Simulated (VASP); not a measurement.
Crystal: Ti.

```
Ti
1.0
     4.60000    0.00000    0.00000
    -2.30000    3.98372    0.00000
     0.00000    0.00000    2.82000
Ti
3
Direct
  0.00000 0.00000 0.00000
  0.33333 0.66667 0.50000
  0.66667 0.33333 0.50000
```

This isn't the form of Ti at room conditions, which is hcp.

Base run:

| Property | Result |
| --- | --- |
| Program | VASP 6.6.1 |
| Functional | PBEsol |
| Potentials or basis | VASP PAW PBE potentials, release 64 (Ti_sv) |
| Cutoff | 520 eV |
| k mesh | 6 × 6 × 8, shifted |
| Occupations | fermi-dirac, width 0.15 eV |
| Spin | no spin polarisation |

Its results: band gap on the k mesh zero (bands 18 and 19 overlap by 0.15 eV); pressure -4.8 GPa.

Problem. The run is repeated on the same cell with these changes: functional from PBEsol to BLYP. What comes out?

Solution. Band gap on the k mesh zero (bands 18 and 19 overlap by 0.23 eV); pressure 2.4 GPa.

BLYP binds less tightly than PBEsol, so the same cell stands under more pressure.

Caveats: the PAW data sets were made with another functional, which shifts forces and pressure a little; the cell stands under tension (at least some runs).

Wall time of the runs with 3 atoms in the input: BLYP single point, 11 min; PBEsol single point, 11 min. They ran on one MPI rank of Intel Xeon Platinum 8124M (Skylake/Cascade Lake). Launch command: `mpirun -np 1 vasp_std > vasp.out`. The times give a sense of scale, and aren't a controlled comparison. The hosts were shared with other jobs, which can slow a run.
